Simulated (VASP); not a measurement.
# S (Fd-3m) in VASP: further runs, part 2 of 2

VASP 6.6.1. The steps go on from the part before.

## Step 4: Relaxation of cell and atoms, PBE

This run uses another cell than the first one, of 31.65 Å³/atom.

Input file INCAR:

```
SYSTEM = S
PREC     = Accurate       ! precision mode
ENCUT    = 500            ! plane-wave cutoff, eV
EDIFF    = 1E-7           ! SCF threshold, eV
ISMEAR   = 0              ! smearing method
SIGMA    = 0.1            ! smearing width, eV
LREAL    = .FALSE.        ! projectors in reciprocal space
LASPH    = .TRUE.         ! aspherical terms in the spheres
NELM     = 120            ! most SCF steps
ALGO     = Normal         ! electronic algorithm
ISIF     = 3              ! what is computed and relaxed
LWAVE    = .FALSE.        ! write WAVECAR
LCHARG   = .FALSE.        ! write CHGCAR
GGA      = PE             ! functional
IBRION   = 2              ! ionic algorithm
NSW      = 90             ! ionic steps
EDIFFG   = -0.04          ! ionic threshold
GGA_COMPAT= .FALSE.      
NELMIN   = 4
```

Input file KPOINTS:

```
regular mesh
0
G
  6 6 6
  0 0 0
```

Input file POSCAR:

```
S
1.0
    0.0000000000      3.1630560329      3.1630560329
    3.1630560329      0.0000000000      3.1630560329
    3.1630560329      3.1630560329      0.0000000000
S
2
Direct
    0.5000000000      0.5000000000      0.5000000000
    0.7500000000      0.7500000000      0.7500000000
```

Potentials or basis: VASP PAW PBE potentials, release 64 (S).

The run is started by

```console
> cat potpaw_PBE.64/S/POTCAR > POTCAR
> mpirun -np 1 vasp_std > vasp.out
```

OUTCAR:

```text
SYSTEM = S
   PREC = Accurate
   ENCUT = 500
   EDIFF = 1E-7
   ISMEAR = 0
   LREAL = .FALSE.
   LASPH = .TRUE.
   NELM = 120
   ISIF = 3
   GGA = PE
   IBRION = 2
   NSW = 90
   EDIFFG = -0.04
   NELMIN = 4

 ion  position               nearest neighbor table
   1  0.500  0.500  0.500-   2 2.74   2 2.74   2 2.74   2 2.74
   2  0.750  0.750  0.750-   1 2.74   1 2.74   1 2.74   1 2.74

  LATTYP: Found a face centered cubic cell.
 ALAT       =     6.3261120658

  Lattice vectors:

 A1 = (   0.0000000000,   3.1630560329,   3.1630560329)
 A2 = (   3.1630560329,   0.0000000000,   3.1630560329)
 A3 = (   3.1630560329,   3.1630560329,   0.0000000000)

Analysis of symmetry for initial positions (statically):
=====================================================================
 Subroutine PRICEL returns:
 Original cell was already a primitive cell.

 Routine SETGRP: Setting up the symmetry group for a
 face centered cubic supercell.

 Subroutine GETGRP returns: Found 48 space group operations
 (whereof 24 operations were pure point group operations)
 out of a pool of 48 trial point group operations.

The static configuration has the point symmetry T_d .
[... 147 lines left out ...]

 number of electron      11.9999998 magnetization

 Free energy of the ion-electron system (eV)
  ---------------------------------------------------
  ext. energy  EPLUGINS =         0.00000000
  ---------------------------------------------------
  free energy    TOTEN  =        -5.84344667 eV

  energy without entropy =       -5.83275246  energy(sigma->0) =       -5.83809956

------------------------ aborting loop because EDIFF is reached ----------------------------------------

  FORCE on cell =-STRESS in cart. coord.  units (eV):
  Direction    XX          YY          ZZ          XY          YZ          ZX
  --------------------------------------------------------------------------------------
  -------------------------------------------------------------------------------------
  Total       -2.8443955     -2.8443955     -2.8443955      0.0000000      0.0000000      0.0000000
  in kB      -72.0028880    -72.0028880    -72.0028880      0.0000000      0.0000000      0.0000000
  external PRESSURE =     -72.0028880 kB  Pullay stress =       0.0000000 kB
[... 95 lines left out ...]
--------------------------------------- Ionic step        4  -------------------------------------------

 number of electron      12.0000000 magnetization

 Free energy of the ion-electron system (eV)
  ---------------------------------------------------
  ext. energy  EPLUGINS =         0.00000000
  ---------------------------------------------------
  free energy    TOTEN  =        -6.25842281 eV

  energy without entropy =       -6.24641908  energy(sigma->0) =       -6.25242094

 E-fermi :   3.4898     XC(G=0):  -8.7279

 val. band max:        3.4634916881   @ k =   0.1667   0.1667   0.0000
 cond. band min:       3.4995482478   @ k =  -0.3333   0.3333   0.0000
 fundamental gap:      0.0360565597
 Fermi energy:         3.4897519406

 k-point     1 :       0.0000    0.0000    0.0000
  band No.  band energies     occupation
      1     -12.2759      2.00000
      2      -5.5802      2.00000
      3      -0.3480      2.00000
      4      -0.3480      2.00000
      5      -0.3480      2.00000
      6       2.5713      2.00000
      7       2.5713      2.00000
      8       2.5713      2.00000
      9       9.1180      0.00000
     10      11.3608      0.00000
[... 222 lines left out ...]
  FREE ENERGIE OF THE ION-ELECTRON SYSTEM (eV)
  ---------------------------------------------------
  free  energy   TOTEN  =        -6.2584228103 eV

  energy  without entropy=       -6.2464190796  energy(sigma->0) =       -6.25242094

 reached required accuracy - stopping structural energy minimisation
```

Wall time 45 s (1 thread of Intel Xeon 8259CL, shared host); peak memory 0.2 GiB.

Results:

```
Free energy                           : -6.2584 eV
Relaxed volume                        : 24.11 Å³/atom
Relaxed cell                          : a = 4.086 Å, b = 4.086 Å, c = 4.086 Å, α = 60.00°, β = 60.00°, γ = 60.00°
Space group after relaxing (to 0.1 Å) : Fd-3m (No. 227)
Energy gained by relaxing             : 207.5 meV/atom
Ionic steps                           : 4
Pressure after relaxing               : 0.0 GPa
Band gap on the k mesh                : zero (bands 6 and 7 overlap by 1.16 eV)
```

Step by step:
```tsv
step	energy change (eV)	largest force (eV/Å)	pressure (GPa)	volume (Å³)
1	0.0000	0.0000	-7.20	63.29
2	-0.3948	0.0000	-2.16	51.14
3	-0.4142	0.0000	-0.43	48.77
4	-0.4150	0.0000	0.00	48.22
```

Final structure:
```cif
data_structure
_symmetry_space_group_name_H-M 'P 1'
_symmetry_Int_Tables_number 1
_cell_length_a 4.0856
_cell_length_b 4.0856
_cell_length_c 4.0856
_cell_angle_alpha 60.000
_cell_angle_beta 60.000
_cell_angle_gamma 60.000
_cell_volume 48.22
loop_
_atom_site_label
_atom_site_type_symbol
_atom_site_fract_x
_atom_site_fract_y
_atom_site_fract_z
_atom_site_occupancy
S1 S 0.50000 0.50000 0.50000 1
S2 S 0.75000 0.75000 0.75000 1
```

Levels at points of the mesh, in eV from the Fermi level:
```
           k point  band 4  band 5  band 6  band 7  band 8  band 9
(0.00, 0.00, 0.00)   -3.84   -3.84   -0.92   -0.92   -0.92    5.63
(0.50, 0.00, 0.00)   -4.60   -4.24    0.24    0.24    2.00    7.54
(0.50, 0.50, 0.00)   -5.46   -1.97   -1.97    2.31    2.31    6.81
```

Caveat: the volume moved by over 15 % at a fixed basis, so the end points are rough.

## Step 5: Summary

| task | cell | gap on the mesh (eV) | pressure (GPa) |
| --- | --- | --- | --- |
| single point | a = 4.092 Å, angles 60.0°, 2 atoms | none | -0.2 |
| single point | a = 4.473 Å, angles 60.0°, 2 atoms | none | -7.2 |
| relaxation of cell and atoms | relaxed from a = 4.473 Å, angles 60.0°, 2 atoms | none | 0.0 |

Alike in all rows: level PBE; potentials or basis VASP PAW PBE potentials, release 64 (S); no spin polarisation; k mesh 6 × 6 × 6; cutoff (eV) 500; smearing gaussian 0.1 eV.

Caveats: the cell stands under tension (at least some runs); the volume moved by over 15 % at a fixed basis, so the end points are rough (at least some runs).

Absolute energies hang on the potentials; compare differences alone.

The gap in the log of VASP goes by the Fermi energy; the results here count the filled bands.